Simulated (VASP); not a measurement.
# As in VASP: single point with PBE+D3(BJ)

Aim: the single point of As with PBE+D3(BJ).

Program: VASP 6.6.1. These are calculated values, not measurements. Logs are shortened: lines on timing, memory, paths and dates and some standing lists are left out, and cuts for length are marked.

## 1. The cell of the first run

The cell holds a slab with vacuum, 2 atoms: a = 3.599 Å, b = 3.599 Å, c = 23.918 Å, α = 90.00°, β = 90.00°, γ = 120.00°.

## 2. Single point, PBE+D3(BJ)

Input file INCAR:

```
  PREC = Accurate
  ENCUT = 400
  EDIFF = 1E-6
  ISMEAR = 0
  SIGMA = 0.04
  LREAL = F
  LASPH = T
  NELM = 120
  ALGO = Normal
  ISIF = 2
  LWAVE = F
  LCHARG = T
  LDIPOL = T
  IDIPOL = 3
  DIPOL = 0.5 0.5 0.646
  GGA = PE
  IVDW = 12
  LELF = T
  LVHAR = T
  LVACPOTAV = T
  NBANDS = 12
  GGA_COMPAT = F
  NELMDL = -8
```

Input file KPOINTS:

```
regular mesh
0
Gamma
  12 12 1
```

Input file POSCAR:

```
As
1.0
    3.5986149627      0.0000000000      0.0000000000
   -1.7993074814      3.1164919761      0.0000000000
    0.0000000000      0.0000000000     23.9178377611
As
2
Direct
    0.3333333333      0.6666666667      0.6155372677
    0.6666666667      0.3333333333      0.6757614092
```

Potentials or basis: VASP PAW PBE potentials, release 64 (As).

The run is started by

```console
cat potpaw_PBE.64/As/POTCAR > POTCAR
mpirun -np 1 vasp_std > vasp.out
```

OUTCAR:

```text
PREC = Accurate
   ENCUT = 400
   EDIFF = 1E-6
   ISMEAR = 0
   LREAL = F
   LASPH = T
   NELM = 120
   ISIF = 2
   GGA = PE
   IVDW = 12
   NELMDL = -8
 IVDW          = 12

 ion  position               nearest neighbor table
   1  0.333  0.667  0.616-   2 2.53   2 2.53   2 2.53
   2  0.667  0.333  0.676-   1 2.53   1 2.53   1 2.53

  LATTYP: Found a hexagonal cell.
 ALAT       =     3.5986149627
 C/A-ratio  =     6.6464009095

  Lattice vectors:

 A1 = (   3.5986149627,   0.0000000000,   0.0000000000)
 A2 = (  -1.7993074814,   3.1164919761,   0.0000000000)
 A3 = (   0.0000000000,   0.0000000000,  23.9178377611)

Analysis of symmetry for initial positions (statically):
=====================================================================
 Subroutine PRICEL returns:
 Original cell was already a primitive cell.

 Routine SETGRP: Setting up the symmetry group for a
 hexagonal supercell.

 Subroutine GETGRP returns: Found 12 space group operations
 (whereof  6 operations were pure point group operations)
 out of a pool of 24 trial point group operations.

The static configuration has the point symmetry C_3v.
 The point group associated with its full space group is D_3d.

Analysis of symmetry for dynamics (positions and initial velocities):
=====================================================================
 Subroutine PRICEL returns:
 Original cell was already a primitive cell.

 Routine SETGRP: Setting up the symmetry group for a
 hexagonal supercell.

 Subroutine GETGRP returns: Found 12 space group operations
 (whereof  6 operations were pure point group operations)
 out of a pool of 24 trial point group operations.

The dynamic configuration has the point symmetry C_3v.
 The point group associated with its full space group is D_3d.

 Subroutine INISYM returns: Found 12 space group operations
 (whereof  6 operations are pure point group operations),
 and found     1 'primitive' translations

----------------------------------------------------------------------------------------

                                     Primitive cell

  volume of cell :     268.2399

  direct lattice vectors                    reciprocal lattice vectors
     3.598614963  0.000000000  0.000000000     0.277884689  0.160436800  0.000000000
    -1.799307481  3.116491976  0.000000000     0.000000000  0.320873600  0.000000000
     0.000000000  0.000000000 23.917837761     0.000000000  0.000000000  0.041809799

  length of vectors
     3.598614963  3.598614963 23.917837761     0.320873600  0.320873600  0.041809799

  position of ions in fractional coordinates (direct lattice)
     0.333333333  0.666666667  0.615537268
     0.666666667  0.333333333  0.675761409

  ion indices of the primitive-cell ions
   primitive index   ion index
                 1           1
                 2           2

----------------------------------------------------------------------------------------

 KPOINTS: regular mesh

Automatic generation of k-mesh.
 Grid dimensions read from file:
 generate k-points for:   12   12    1

 Generating k-lattice:

  Cartesian coordinates                     Fractional coordinates (reciprocal lattice)
     0.023157057  0.013369733  0.000000000     0.083333333  0.000000000  0.000000000
     0.000000000  0.026739467  0.000000000     0.000000000  0.083333333  0.000000000
     0.000000000  0.000000000  0.041809799     0.000000000  0.000000000  1.000000000

  Length of vectors
     0.026739467  0.026739467  0.041809799

  Shift w.r.t. Gamma in fractional coordinates (k-lattice)
     0.000000000  0.000000000  0.000000000

 Subroutine IBZKPT returns following result:
 ===========================================

 Found     19 irreducible k-points:

 Following reciprocal coordinates:
            Coordinates               Weight
  0.000000  0.000000  0.000000      1.000000
  0.083333 -0.000000  0.000000      6.000000
  0.166667  0.000000  0.000000      6.000000
  0.250000  0.000000  0.000000      6.000000
  0.333333 -0.000000  0.000000      6.000000
  0.416667  0.000000  0.000000      6.000000
[... 11 lines left out ...]
  0.333333  0.250000  0.000000     12.000000
  0.333333  0.333333  0.000000      2.000000
   k-points           NKPTS =     19   k-points in BZ     NKDIM =     19   number of bands    NBANDS=     12
   number of dos      NEDOS =    301   number of ions     NIONS =      2
   total plane-waves  NPLWV =  92160
   dimension x,y,z NGX =    24 NGY =   24 NGZ =  160
   dimension x,y,z NGXF=    48 NGYF=   48 NGZF=  320
   ions per type =               2
   NGX,Y,Z   is equivalent  to a cutoff of  11.09, 11.09, 11.12 a.u.
   NGXF,Y,Z  is equivalent  to a cutoff of  22.17, 22.17, 22.24 a.u.
 SYSTEM =  unknown system
   PREC   = accura    normal or accurate (medium, high low for compatibility)
   ISTART =      0    job   : 0-new  1-cont  2-samecut
   ICHARG =      2    charge: 1-file 2-atom 10-const
   ISPIN  =      1    spin polarized calculation?
   LNONCOLLINEAR =      F non collinear calculations
   LSORBIT =      F    spin-orbit coupling
   LASPH  =      T    aspherical Exc in radial PAW
   ENCUT  =  400.0 eV  29.40 Ry    5.42 a.u.   5.87  5.87 39.00*2*pi/ulx,y,z
   NELM   =    120;   NELMIN=  2; NELMDL= -8     # of ELM steps
   EDIFF  = 0.1E-05   stopping-criterion for ELM
   LREAL  =      F    real-space projection
   EDIFFG = 0.1E-04   stopping-criterion for IOM
   NSW    =      0    number of steps for IOM
   IBRION =     -1    ionic relax: 0-MD 1-quasi-New 2-CG
   NFREE  =      0    steps in history (QN), initial steepest desc. (CG)
   ISIF   =      2    stress and relaxation
   ISYM   =      2    0-nonsym 1-usesym 2-fastsym
   POTIM  = 0.5000    time-step for ionic-motion
   TEBEG  =    0.0;   TEEND  =   0.0 temperature during run
   PSTRESS=    0.0 pullay stress
   NELECT =      10.0000    total number of electrons
   NUPDOWN=      -1.0000    fix difference up-down
   EMIN   =  10.00;   EMAX   =-10.00  energy-range for DOS
   EFERMI =   0.00;   METHOD = LEGACY
   ISMEAR =     0;   SIGMA  =   0.04  broadening in eV -4-tet -1-fermi 0-gaus
   EFERMI_NEDOS =   21; number of points for ismear=-14 and -15
   IALGO  =     38    algorithm
   IMIX   =      4    mixing-type and parameters
     AMIX     =   0.40;   BMIX     =  1.00
     AMIX_MAG =   1.60;   BMIX_MAG =  1.00
  volume/ion in A,a.u.               =     134.12       905.09
  Fermi-wavevector in a.u.,A,eV,Ry     =   0.546891  1.033473  4.069356  0.299089
  Thomas-Fermi vector in A             =   1.576900
   LORBIT       =      0    0 simple, 1 ext, 2 COOP (PROOUT), +10 PAW based schemes
   GGA     = PE    functional components
   LHFCALC =     F    Hartree Fock is set to
   AEXX    =    0.0000 exact exchange contribution
   IVDW    =    12    specifies the selected vdW correction
   LEPSILON=     F    determine dielectric tensor
   LRPA    =     F    only Hartree local field effects (RPA)
 non-spin polarized calculation
 Gauss-broadening in eV      SIGMA  =   0.04
  energy-cutoff  :      400.00
  volume of cell :      268.24
 maximum number of plane-waves:      4906
 NGX is ok and might be reduce to    24

 number of electron      10.0000000 magnetization

 dipolmoment           0.000000      0.000000     -0.000000 electrons x Angstroem

 number of electron       9.9999997 magnetization

 dipolmoment           0.000000      0.000000      0.000001 electrons x Angstroem

 Free energy of the ion-electron system (eV)
  ---------------------------------------------------
  ext. energy  EPLUGINS =         0.00000000
  ---------------------------------------------------
  free energy    TOTEN  =        -9.32248403 eV

  energy without entropy =       -9.32248403  energy(sigma->0) =       -9.32248403

 E-fermi :  -3.3780     XC(G=0):  -2.1999

 val. band max:       -3.5505330065   @ k =   0.0000   0.0000   0.0000
 cond. band min:      -2.1333701065   @ k =   0.3333  -0.0000   0.0000
 fundamental gap:      1.4171629001
 Fermi energy:        -3.3779857837

 k-point     1 :       0.0000    0.0000    0.0000
  band No.  band energies     occupation
      1     -17.0672      2.00000
      2     -11.0337      2.00000
      3      -4.4224      2.00000
      4      -3.5505      2.00000
      5      -3.5505      2.00000
      6      -1.6532      0.00000
      7      -0.1961      0.00000
      8      -0.1961      0.00000
      9       1.0792      0.00000
     10       1.2869      0.00000
     11       1.8192      0.00000
     12       2.2165      0.00000

 k-point     2 :       0.0833   -0.0000    0.0000
  band No.  band energies     occupation
      1     -16.9753      2.00000
      2     -11.0168      2.00000
      3      -4.4463      2.00000
      4      -4.3751      2.00000
      5      -3.7577      2.00000
      6      -1.0616      0.00000
      7      -0.3167      0.00000
      8       0.0001      0.00000
      9       1.2199      0.00000
     10       1.4008      0.00000
     11       1.9279      0.00000
     12       2.3292      0.00000

 k-point     3 :       0.1667    0.0000    0.0000
  band No.  band energies     occupation
      1     -16.7023      2.00000
      2     -11.0087      2.00000
      3      -5.7782      2.00000
      4      -4.2703      2.00000
      5      -4.2161      2.00000
      6      -1.4409      0.00000
      7       0.3341      0.00000
      8       0.3736      0.00000
      9       1.5556      0.00000
     10       1.7503      0.00000
     11       2.2455      0.00000
     12       2.6477      0.00000
[... 211 lines left out ...]
 k-point    18 :       0.3333    0.2500    0.0000
  band No.  band energies     occupation
      1     -14.1715      2.00000
      2     -12.9790      2.00000
      3      -7.7233      2.00000
      4      -6.1962      2.00000
      5      -5.3217      2.00000
      6      -1.6131      0.00000
      7       0.1994      0.00000
      8       0.8121      0.00000
      9       4.0739      0.00000
     10       4.5758      0.00000
     11       4.7700      0.00000
     12       5.3288      0.00000

 k-point    19 :       0.3333    0.3333    0.0000
  band No.  band energies     occupation
      1     -13.5574      2.00000
      2     -13.5574      2.00000
      3      -7.9462      2.00000
      4      -5.7445      2.00000
      5      -5.7445      2.00000
      6      -1.8589      0.00000
      7       0.6661      0.00000
      8       0.6661      0.00000
      9       4.3045      0.00000
     10       5.2464      0.00000
     11       5.2464      0.00000
     12       6.0516      0.00000

------------------------ aborting loop because EDIFF is reached ----------------------------------------

 vacuum level on the upper side and lower side of the slab       (xc-potential included)        -0.129        -0.132

 Edisp (eV)   -0.41590

 E8    (eV) :    -0.1888

  FORCE on cell =-STRESS in cart. coord.  units (eV):
  Direction    XX          YY          ZZ          XY          YZ          ZX
  --------------------------------------------------------------------------------------
  -------------------------------------------------------------------------------------
  Total      -0.56470    -0.56470    -0.78869     0.00000    -0.00000     0.00000
  in kB      -3.37290    -3.37290    -4.71077     0.00000    -0.00000     0.00000
  external pressure =       -3.82 kB  Pullay stress =        0.00 kB

 VOLUME and BASIS-vectors are now :
 -----------------------------------------------------------------------------
  energy-cutoff  :      400.00
  volume of cell :      268.24
      direct lattice vectors                 reciprocal lattice vectors
     3.598614963  0.000000000  0.000000000     0.277884689  0.160436800  0.000000000
    -1.799307481  3.116491976  0.000000000     0.000000000  0.320873600  0.000000000
     0.000000000  0.000000000 23.917837761     0.000000000  0.000000000  0.041809799

 POSITION                                       TOTAL-FORCE (eV/Angst)
 -----------------------------------------------------------------------------------
     -0.00000      2.07766     14.72232         0.000000     -0.000000      0.542182
      1.79931      1.03883     16.16275        -0.000000      0.000000     -0.542182
 -----------------------------------------------------------------------------------
    total drift:                               -0.000000      0.000000      0.000004

  FREE ENERGIE OF THE ION-ELECTRON SYSTEM (eV)
  ---------------------------------------------------
  free  energy   TOTEN  =        -9.7383860736 eV

  energy  without entropy=       -9.7383860736  energy(sigma->0) =       -9.73838607

 vacuum level on the upper side and lower side of the slab         1.565         1.565
```

Run time: 75 s. Hardware: 1 thread of Intel Xeon 8481C, shared host; peak memory 0.29 GiB.

What came out:

```yaml
Free_energy: -9.7384 eV
Largest_force: 0.542 eV/Å
Band_gap_on_the_k_mesh: 1.42 eV (least direct gap 1.90 eV)
Dispersion_energy_per_atom: -0.208 eV
Ionisation_potential_of_the_upper_face: 5.12 eV
```

Forces on the atoms (eV/Å):
```
As   0.000  0.000  0.542
As   0.000  0.000 -0.542
```

Levels at points of the mesh, in eV from the valence-band top:
| k point | band 3 | band 4 | band 5 | band 6 | band 7 | band 8 |
| --- | --- | --- | --- | --- | --- | --- |
| (0.00, 0.00, 0.00) | -0.87 | 0.00 | 0.00 | 1.90 | 3.35 | 3.35 |
| (0.50, 0.00, 0.00) | -3.61 | -1.88 | -1.81 | 1.87 | 2.79 | 4.21 |
